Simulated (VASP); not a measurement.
Sr, 3 atoms in the cell. Symmetry: P6/mmm, No. 191, hexagonal system. The conventional cell has a = 6.487 Å, b = 6.487 Å, c = 3.855 Å, α = 90.00°, β = 90.00°, γ = 120.00°. Sr (site symmetry 6/mmm) has 14 Sr at 3.86 to 4.21 Å within 5.1 Å. Sr (site symmetry -6m2) has 11 Sr at 3.75 to 4.21 Å within 4.9 Å. This isn't the form of Sr at room conditions, which is fcc.

| Item | Value |
| --- | --- |
| Program | VASP 6.6.1 |
| Task | single point |
| Functional | LDA |
| Potentials or basis | VASP PAW LDA potentials, release 64 (Sr_sv) |
| Cutoff | 520 eV |
| k mesh | 6 × 6 × 9 |
| Occupations | fermi-dirac, width 0.1 eV |
| Spin | no spin polarisation |
| Dipole correction | no |
| Further INCAR settings | ALGO = Normal; EDIFF = 1e-06; NBANDS = 22 |

Potentials or basis: VASP PAW LDA potentials, release 64 (Sr_sv).

Run with:

```bash
$ cat potpaw_LDA.64/Sr_sv/POTCAR > POTCAR
$ mpirun -np 1 vasp_std > vasp.out
```

Hardware: 1 thread of Intel(R) Xeon(R) 6975P-C (Granite Rapids) (shared host).

Task: Estimate the wall time of this run.

Result: Wall time 80 s on 1 thread of Intel(R) Xeon(R) 6975P-C (Granite Rapids), on a shared host, peak memory 0.24 GiB. Counts: scf iterations 11, k points 35.
